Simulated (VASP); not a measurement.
# YB15N16 in VASP: single point with PBEsol

Aim: the single point of YB15N16 with PBEsol.

Program: VASP 6.6.1. These are calculated values, not measurements. Logs are shortened: lines on timing, memory, paths and dates and some standing lists are left out, and cuts for length are marked.

## (1) The cell of the first run

The cell holds a repeated cell, 64 atoms: a = 7.212 Å, b = 7.212 Å, c = 7.212 Å, α = 90.00°, β = 90.00°, γ = 90.00°.

## (2) Single point, PBEsol

The input, INCAR:

```
ALGO = Normal
EDIFF = 1E-6
ENCUT = 520
GGA = PS
GGA_COMPAT = False
ISIF = 2
ISMEAR = -1
ISYM = 0
LASPH = True
LCHARG = False
LREAL = Auto
LWAVE = False
NBANDS = 174
NELM = 120
PREC = Accurate
SIGMA = 0.05
```

The input, KPOINTS:

```
Automatic mesh
0
Gamma
  1 1 1
  0.25 0.25 0.25
```

The input, POSCAR:

```
YB15N16
1.0
    7.2115910000      0.0000000000      0.0000000000
    0.0000000000      7.2115910000      0.0000000000
    0.0000000000      0.0000000000      7.2115910000
Y B N
2 30 32
Direct
    0.9955870000      0.9963650000      0.9955790000
    0.4943820000      0.4954780000      0.4947140000
    0.9996990000      0.0006780000      0.5005130000
    0.9996900000      0.5013170000      0.9998910000
    0.0003240000      0.5008190000      0.5000270000
    0.5003220000      0.0006780000      0.9998970000
    0.4998850000      0.0012970000      0.5000290000
    0.4998830000      0.5008230000      0.0005060000
    0.2560830000      0.2570740000      0.0081600000
    0.2423460000      0.2433290000      0.5086620000
    0.2575160000      0.7444470000      0.9929930000
    0.2434980000      0.7586150000      0.4930650000
    0.7435540000      0.2584570000      0.9930300000
    0.7576660000      0.2444180000      0.4931220000
    0.7424510000      0.7434250000      0.0082410000
    0.7557790000      0.7567730000      0.5078800000
    0.2560550000      0.0089240000      0.2562600000
    0.2575050000      0.9937460000      0.7436860000
    0.2424170000      0.5094620000      0.2426060000
    0.2434340000      0.4938680000      0.7578310000
    0.7435490000      0.9937990000      0.2576360000
    0.7424700000      0.0090340000      0.7426740000
    0.7576450000      0.4939160000      0.2436490000
    0.7557560000      0.5086720000      0.7559430000
    0.0079510000      0.2570480000      0.2562700000
    0.9927900000      0.2584630000      0.7437440000
    0.9928260000      0.7445010000      0.2576680000
    0.0080810000      0.7433670000      0.7426080000
    0.5084490000      0.2433490000      0.2425630000
    0.4929320000      0.2443940000      0.7578760000
    0.4929130000      0.7586320000      0.2436740000
    0.5077330000      0.7567560000      0.7559480000
    0.1549070000      0.1559350000      0.1550890000
    0.1186220000      0.1196070000      0.6268450000
    0.1186630000      0.6276740000      0.1188070000
    0.1266730000      0.6197290000      0.6189050000
    0.6266740000      0.1196360000      0.1187960000
    0.6187990000      0.1276400000      0.6189500000
    0.6187920000      0.6197710000      0.1268060000
    0.6541960000      0.6552330000      0.6543240000
    0.3811710000      0.3821460000      0.1269610000
    0.3424720000      0.3434740000      0.6603030000
    0.3749030000      0.8829010000      0.1191320000
    0.3818320000      0.8759580000      0.6191570000
    0.8819270000      0.3759300000      0.1191210000
    0.8749700000      0.3827520000      0.6192040000
    0.8426260000      0.8436130000      0.1596920000
    0.8808690000      0.8818220000      0.6268290000
    0.3811480000      0.1277940000      0.3813130000
    0.3749170000      0.1199000000      0.8821200000
    0.3425820000      0.6611010000      0.3427160000
    0.3818160000      0.6199920000      0.8751250000
    0.8819430000      0.1199440000      0.3750810000
    0.8426450000      0.1605190000      0.8428440000
    0.8749880000      0.6200160000      0.3819370000
    0.8808640000      0.6276450000      0.8810000000
    0.1268280000      0.3821380000      0.3813320000
    0.1189270000      0.3759250000      0.8821150000
    0.1189910000      0.8828990000      0.3750680000
    0.1596080000      0.8435090000      0.8427130000
    0.6600470000      0.3435860000      0.3427130000
    0.6190510000      0.3827620000      0.8751180000
    0.6190380000      0.8759720000      0.3819480000
    0.6266760000      0.8818380000      0.8810230000
```

Potentials or basis: VASP PAW PBE potentials, release 64 (Y_sv, B, N).

Started as:

```sh
$ cat potpaw_PBE.64/Y_sv/POTCAR potpaw_PBE.64/B/POTCAR potpaw_PBE.64/N/POTCAR > POTCAR
$ mpirun -np 1 vasp_std > vasp.out
```

OUTCAR:

```text
EDIFF = 1E-6
   ENCUT = 520
   GGA = PS
   ISIF = 2
   ISMEAR = -1
   ISYM = 0
   LASPH = True
   LREAL = Auto
   NELM = 120
   PREC = Accurate

 ion  position               nearest neighbor table
   1  0.996  0.996  0.996-  60 1.96  47 1.96  54 1.96  33 1.99  28 2.58  22 2.58  15 2.58  18 2.62
                            11 2.62  26 2.62  27 2.62  21 2.62  13 2.62  17 2.66   9 2.66  25 2.66
   2  0.494  0.495  0.495-  51 1.96  42 1.96  61 1.96  40 2.00  19 2.57  10 2.57  29 2.57  12 2.62
                            20 2.62  31 2.62  30 2.62  23 2.62  14 2.62  32 2.67  24 2.67  16 2.67
   3  1.000  0.001  0.501-  53 1.51  59 1.51  48 1.52  34 1.52
   4  1.000  0.501  1.000-  45 1.51  58 1.51  56 1.52  35 1.52
   5  0.000  0.501  0.500-  46 1.51  55 1.51  57 1.52  36 1.52
   6  0.500  0.001  1.000-  50 1.51  43 1.51  64 1.52  37 1.52
   7  0.500  0.001  0.500-  44 1.51  63 1.51  49 1.52  38 1.52
   8  0.500  0.501  0.001-  52 1.51  62 1.51  41 1.52  39 1.52
   9  0.256  0.257  0.008-  33 1.48  41 1.54  50 1.59  58 1.59   1 2.66
  10  0.242  0.243  0.509-  42 1.50  34 1.52  57 1.59  49 1.59   2 2.57
  11  0.258  0.744  0.993-  60 1.48  52 1.53  35 1.59  43 1.59   1 2.62
  12  0.243  0.759  0.493-  51 1.48  59 1.53  36 1.59  44 1.59   2 2.62
  13  0.744  0.258  0.993-  54 1.48  62 1.53  37 1.59  45 1.59   1 2.62
  14  0.758  0.244  0.493-  61 1.48  53 1.53  38 1.59  46 1.59   2 2.62
[... 16 lines left out ...]
  31  0.493  0.759  0.244-  51 1.48  43 1.53  39 1.59  63 1.59   2 2.62
  32  0.508  0.757  0.756-  40 1.48  64 1.54  52 1.59  44 1.59   2 2.67
[... 9 lines left out ...]
  42  0.342  0.343  0.660-  20 1.48  30 1.48  10 1.50   2 1.96
  43  0.375  0.883  0.119-   6 1.51  31 1.53  17 1.59  11 1.59   1 2.99
  44  0.382  0.876  0.619-   7 1.51  18 1.53  32 1.59  12 1.59   2 3.00
  45  0.882  0.376  0.119-   4 1.51  23 1.53  25 1.59  13 1.59   1 2.99
  46  0.875  0.383  0.619-   5 1.51  26 1.53  24 1.59  14 1.59   2 3.00
  47  0.843  0.844  0.160-  21 1.48  27 1.48  15 1.50   1 1.96
  48  0.881  0.882  0.627-   3 1.52  16 1.54  22 1.59  28 1.59   1 2.90
  49  0.381  0.128  0.381-   7 1.52  17 1.54  29 1.59  10 1.59   2 2.89
  50  0.375  0.120  0.882-   6 1.51  30 1.53   9 1.59  18 1.59   1 2.99
  51  0.343  0.661  0.343-  31 1.48  12 1.48  19 1.50   2 1.96
  52  0.382  0.620  0.875-   8 1.51  11 1.53  32 1.59  20 1.59   2 3.00
  53  0.882  0.120  0.375-   3 1.51  14 1.53  25 1.59  21 1.59   1 2.99
  54  0.843  0.161  0.843-  26 1.48  13 1.48  22 1.50   1 1.96
  55  0.875  0.620  0.382-   5 1.51  27 1.53  16 1.59  23 1.59   2 3.00
  56  0.881  0.628  0.881-   4 1.52  24 1.54  28 1.59  15 1.59   1 2.90
  57  0.127  0.382  0.381-   5 1.52  25 1.54  19 1.59  10 1.59   2 2.89
  58  0.119  0.376  0.882-   4 1.51  20 1.53   9 1.59  26 1.59   1 2.99
  59  0.119  0.883  0.375-   3 1.51  12 1.53  17 1.59  27 1.59   1 2.99
  60  0.160  0.844  0.843-  18 1.48  11 1.48  28 1.50   1 1.96
  61  0.660  0.344  0.343-  23 1.48  14 1.48  29 1.50   2 1.96
  62  0.619  0.383  0.875-   8 1.51  13 1.53  24 1.59  30 1.59   2 3.00
  63  0.619  0.876  0.382-   7 1.51  21 1.53  16 1.59  31 1.59   2 3.00
  64  0.627  0.882  0.881-   6 1.52  32 1.54  22 1.59  15 1.59   1 2.91

IMPORTANT INFORMATION: All symmetrisations will be switched off!
NOSYMM: (Re-)initialisation of all symmetry stuff for point group C_1.

----------------------------------------------------------------------------------------

                                     Primitive cell

  volume of cell :     375.0535

  direct lattice vectors                    reciprocal lattice vectors
     7.211591000  0.000000000  0.000000000     0.138665656  0.000000000  0.000000000
     0.000000000  7.211591000  0.000000000     0.000000000  0.138665656  0.000000000
     0.000000000  0.000000000  7.211591000     0.000000000  0.000000000  0.138665656

  length of vectors
     7.211591000  7.211591000  7.211591000     0.138665656  0.138665656  0.138665656

  position of ions in fractional coordinates (direct lattice)
     0.995587000  0.996365000  0.995579000
     0.494382000  0.495478000  0.494714000
     0.999699000  0.000678000  0.500513000
     0.999690000  0.501317000  0.999891000
     0.000324000  0.500819000  0.500027000
     0.500322000  0.000678000  0.999897000
[... 56 lines left out ...]
     0.619038000  0.875972000  0.381948000
     0.626676000  0.881838000  0.881023000

  ion indices of the primitive-cell ions
   primitive index   ion index
                 1           1
                 2           2
                 3           3
                 4           4
                 5           5
                 6           6
[... 56 lines left out ...]
                63          63
                64          64

----------------------------------------------------------------------------------------

 KPOINTS: Automatic mesh

Automatic generation of k-mesh.
 Grid dimensions read from file:
 generate k-points for:    1    1    1

 Generating k-lattice:

  Cartesian coordinates                     Fractional coordinates (reciprocal lattice)
     0.138665656  0.000000000  0.000000000     1.000000000  0.000000000  0.000000000
     0.000000000  0.138665656  0.000000000     0.000000000  1.000000000  0.000000000
     0.000000000  0.000000000  0.138665656     0.000000000  0.000000000  1.000000000

  Length of vectors
     0.138665656  0.138665656  0.138665656

  Shift w.r.t. Gamma in fractional coordinates (k-lattice)
     0.250000000  0.250000000  0.250000000

 Subroutine IBZKPT returns following result:
 ===========================================

 Found      4 irreducible k-points:

 Following reciprocal coordinates:
            Coordinates               Weight
  0.250000  0.250000  0.250000      2.000000
 -0.250000  0.250000  0.250000      2.000000
 -0.250000 -0.250000  0.250000      2.000000
  0.250000 -0.250000  0.250000      2.000000
   k-points           NKPTS =      4   k-points in BZ     NKDIM =      4   number of bands    NBANDS=    174
   number of dos      NEDOS =    301   number of ions     NIONS =     64
   total plane-waves  NPLWV = 157464
   dimension x,y,z NGX =    54 NGY =   54 NGZ =   54
   dimension x,y,z NGXF=   108 NGYF=  108 NGZF=  108
   ions per type =               2  30  32
   NGX,Y,Z   is equivalent  to a cutoff of  12.45, 12.45, 12.45 a.u.
   NGXF,Y,Z  is equivalent  to a cutoff of  24.90, 24.90, 24.90 a.u.
 SYSTEM =  unknown system
   PREC   = accura    normal or accurate (medium, high low for compatibility)
   ISTART =      0    job   : 0-new  1-cont  2-samecut
   ICHARG =      2    charge: 1-file 2-atom 10-const
   ISPIN  =      1    spin polarized calculation?
   LNONCOLLINEAR =      F non collinear calculations
   LSORBIT =      F    spin-orbit coupling
   LASPH  =      T    aspherical Exc in radial PAW
   ENCUT  =  520.0 eV  38.22 Ry    6.18 a.u.  13.41 13.41 13.41*2*pi/ulx,y,z
   NELM   =    120;   NELMIN=  2; NELMDL= -5     # of ELM steps
   EDIFF  = 0.1E-05   stopping-criterion for ELM
   LREAL  =      T    real-space projection
   EDIFFG = 0.1E-04   stopping-criterion for IOM
   NSW    =      0    number of steps for IOM
   IBRION =     -1    ionic relax: 0-MD 1-quasi-New 2-CG
   NFREE  =      0    steps in history (QN), initial steepest desc. (CG)
   ISIF   =      2    stress and relaxation
   ISYM   =      0    0-nonsym 1-usesym 2-fastsym
   POTIM  = 0.5000    time-step for ionic-motion
   TEBEG  =    0.0;   TEEND  =   0.0 temperature during run
   PSTRESS=    0.0 pullay stress
   NELECT =     272.0000    total number of electrons
   NUPDOWN=      -1.0000    fix difference up-down
   EMIN   =  10.00;   EMAX   =-10.00  energy-range for DOS
   EFERMI =   0.00;   METHOD = LEGACY
   ISMEAR =    -1;   SIGMA  =   0.05  broadening in eV -4-tet -1-fermi 0-gaus
   EFERMI_NEDOS =   21; number of points for ismear=-14 and -15
   IALGO  =     38    algorithm
   IMIX   =      4    mixing-type and parameters
     AMIX     =   0.40;   BMIX     =  1.00
     AMIX_MAG =   1.60;   BMIX_MAG =  1.00
  volume/ion in A,a.u.               =       5.86        39.55
  Fermi-wavevector in a.u.,A,eV,Ry     =   1.470844  2.779493 29.434613  2.163383
  Thomas-Fermi vector in A             =   2.586052
   LORBIT       =      0    0 simple, 1 ext, 2 COOP (PROOUT), +10 PAW based schemes
   GGA     = PS    functional components
   LHFCALC =     F    Hartree Fock is set to
   AEXX    =    0.0000 exact exchange contribution
   IVDW    =     0    specifies the selected vdW correction
   LEPSILON=     F    determine dielectric tensor
   LRPA    =     F    only Hartree local field effects (RPA)
 non-spin polarized calculation
  energy-cutoff  :      520.00
  volume of cell :      375.05
 maximum number of plane-waves:     10107
 NGX is ok and might be reduce to    54

 number of electron     271.9999982 magnetization

 Free energy of the ion-electron system (eV)
  ---------------------------------------------------
  ext. energy  EPLUGINS =         0.00000000
  ---------------------------------------------------
  free energy    TOTEN  =      -566.65637023 eV

  energy without entropy =     -566.65637023  energy(sigma->0) =     -566.65637023

 E-fermi :   9.4175     XC(G=0): -13.2885

 val. band max:        8.1354016637   @ k =   0.2500  -0.2500   0.2500
 cond. band min:      12.8478304239   @ k =  -0.2500   0.2500   0.2500
 fundamental gap:      4.7124287602
 Fermi energy:         9.4175264546

 k-point     1 :       0.2500    0.2500    0.2500
  band No.  band energies     occupation
      1     -31.2660      2.00000
      2     -31.2655      2.00000
      3     -13.2181      2.00000
      4     -13.2171      2.00000
      5     -13.1105      2.00000
      6     -13.0648      2.00000
[... 593 lines left out ...]
    147      14.9928      0.00000
    148      15.0738      0.00000
 [bands above 148 left out]

------------------------ aborting loop because EDIFF is reached ----------------------------------------

  FORCE on cell =-STRESS in cart. coord.  units (eV):
  Direction    XX          YY          ZZ          XY          YZ          ZX
  --------------------------------------------------------------------------------------
  -------------------------------------------------------------------------------------
  Total       88.5581293     88.5807217     88.5559831     -3.9837994     -3.9944609     -4.0568384
  in kB      378.3081978    378.4047091    378.2990295    -17.0182454    -17.0637897    -17.3302580
  external PRESSURE =     378.3373121 kB  Pullay stress =       0.0000000 kB

 VOLUME and BASIS-vectors are now :
 -----------------------------------------------------------------------------
  energy-cutoff  :      520.00
  volume of cell :      375.05
      direct lattice vectors                 reciprocal lattice vectors
     7.211591000  0.000000000  0.000000000     0.138665656  0.000000000  0.000000000
     0.000000000  7.211591000  0.000000000     0.000000000  0.138665656  0.000000000
     0.000000000  0.000000000  7.211591000     0.000000000  0.000000000  0.138665656

 POSITION                                       TOTAL-FORCE (eV/Angst)
 -----------------------------------------------------------------------------------
      7.17977      7.18538      7.17971         0.388960      0.396415      0.398026
      3.56528      3.57318      3.56768         0.426533      0.398519      0.421044
      7.20942      0.00489      3.60950         0.045113      0.038254      0.038025
      7.20936      3.61529      7.21080         0.045087      0.044870      0.040355
      0.00234      3.61170      3.60599         0.044687      0.041578      0.037832
      3.60812      0.00489      7.21085         0.045455      0.038240      0.039073
[... 56 lines left out ...]
      4.46425      6.31715      2.75445        -0.019849     -0.058212     -0.054421
      4.51933      6.35945      6.35358        -0.060356     -0.022875     -0.018112
 -----------------------------------------------------------------------------------
    total drift:                               -0.009150     -0.011199     -0.006095

  FREE ENERGIE OF THE ION-ELECTRON SYSTEM (eV)
  ---------------------------------------------------
  free  energy   TOTEN  =      -566.6563702252 eV

  energy  without entropy=     -566.6563702252  energy(sigma->0) =     -566.65637023
```

Wall time 7.9 min (1 thread of Intel Xeon (Emerald Rapids), shared host); peak memory 0.52 GiB.

What came out:

* Free energy: -566.6564 eV
* Pressure: 37.8 GPa
* Largest force: 0.720 eV/Å
* Band gap on the k mesh: 4.71 eV

Forces in eV/Å, atoms in the order of the input:
```
Y    0.389  0.396  0.398
Y    0.427  0.399  0.421
B    0.045  0.038  0.038
B    0.045  0.045  0.040
B    0.045  0.042  0.038
B    0.045  0.038  0.039
B    0.040  0.052  0.037
B    0.041  0.043  0.039
B    0.041  0.044 -0.103
B    0.132  0.130  0.087
B    0.106  0.015  0.032
B   -0.002  0.120  0.032
B    0.004  0.110  0.033
B    0.104  0.018  0.015
B    0.122  0.123  0.090
B    0.050  0.048 -0.101
B    0.047 -0.093  0.040
B    0.109  0.041  0.003
B    0.121  0.087  0.113
B    0.006  0.029  0.113
B    0.005  0.041  0.107
B    0.118  0.095  0.112
B    0.112  0.029  0.001
B    0.050 -0.088  0.043
B   -0.097  0.049  0.038
B    0.042  0.110  0.002
B    0.037  0.012  0.101
B    0.095  0.125  0.115
B    0.093  0.133  0.126
B    0.020  0.014  0.100
B    0.035  0.119 -0.009
B   -0.096  0.050  0.046
N   -0.134 -0.143 -0.130
N   -0.050 -0.053 -0.001
N   -0.051 -0.013 -0.045
N   -0.017 -0.057 -0.054
N   -0.007 -0.050 -0.042
N   -0.058 -0.020 -0.052
N   -0.061 -0.058 -0.011
N   -0.125 -0.148 -0.120
N   -0.025 -0.025 -0.052
N   -0.131 -0.152 -0.265
N   -0.051 -0.059 -0.017
N   -0.059 -0.060 -0.015
N   -0.061 -0.060 -0.008
N   -0.057 -0.051 -0.023
N   -0.136 -0.141 -0.241
N   -0.021 -0.021 -0.054
N   -0.022 -0.062 -0.017
N   -0.057 -0.015 -0.059
N   -0.155 -0.272 -0.152
N   -0.051 -0.028 -0.054
N   -0.062 -0.018 -0.052
N   -0.143 -0.249 -0.140
N   -0.058 -0.025 -0.046
N   -0.025 -0.059 -0.018
N   -0.061 -0.025 -0.022
N   -0.013 -0.060 -0.057
N   -0.027 -0.055 -0.047
N   -0.244 -0.142 -0.136
N   -0.262 -0.158 -0.132
N   -0.027 -0.054 -0.049
N   -0.020 -0.058 -0.054
N   -0.060 -0.023 -0.018
```

Caveat: the PAW data sets were made with another functional, which shifts forces and pressure a little.
